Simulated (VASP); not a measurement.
CuO:

```xyz
4
Lattice="2.3418 -1.7113 0.0000 2.3418 1.7113 0.0000 -0.8500 0.0000 5.0579" Properties=species:S:1:pos:R:3 pbc="T T T"
Cu    1.1709    0.8556    0.0000
Cu    0.7459   -0.8556    2.5289
O     2.1293   -0.2793    1.2645
O     1.7043    0.2793    3.7934
```

Base run:

| Item | Value |
| --- | --- |
| Program | VASP 6.6.1 |
| Functional | LDA |
| Potentials or basis | VASP PAW LDA potentials, release 64 (Cu, O) |
| Cutoff | 600 eV |
| k mesh | 7 × 7 × 4 |
| Occupations | gaussian, width 0.05 eV |
| Spin | collinear spin, ferromagnetic start |
| Starting moments | [0.69, 0.69, 0.45, 0.45] μB |
| Fixed moment | 2.2 μB |
| Hubbard terms | Cu d U = 4.0 eV |

Its results: pressure -8.6 GPa; site moments Cu +0.66; O +0.37 μB; largest force 0.226 eV/Å.

Problem. The run is repeated on the same cell with these changes: fixed moment from 2.2 μB to 2 μB; moments at the start from [0.69, 0.69, 0.45, 0.45] to [0.66, 0.66, 0.4, 0.4]. What comes out?

Solution. Pressure -10.7 GPa; site moments Cu +0.63; O +0.33 μB; largest force 0.277 eV/Å.

Caveats: the total moment is fixed, so each spin has its own Fermi level and the state may be an excited one; the cell stands under tension (at least some runs); the stress differs along the axes, from -13 to -7 GPa (at least some runs).

Run times: of two timed runs behind this (LDA+U single point; inputs of 4 atoms), the shorter took 3.6 min of wall time and the longer 4.7 min, on one MPI rank of virtual AMD Turin. Launch command: `mpirun -np 1 vasp_std > vasp.out`. The hosts were shared with other jobs.
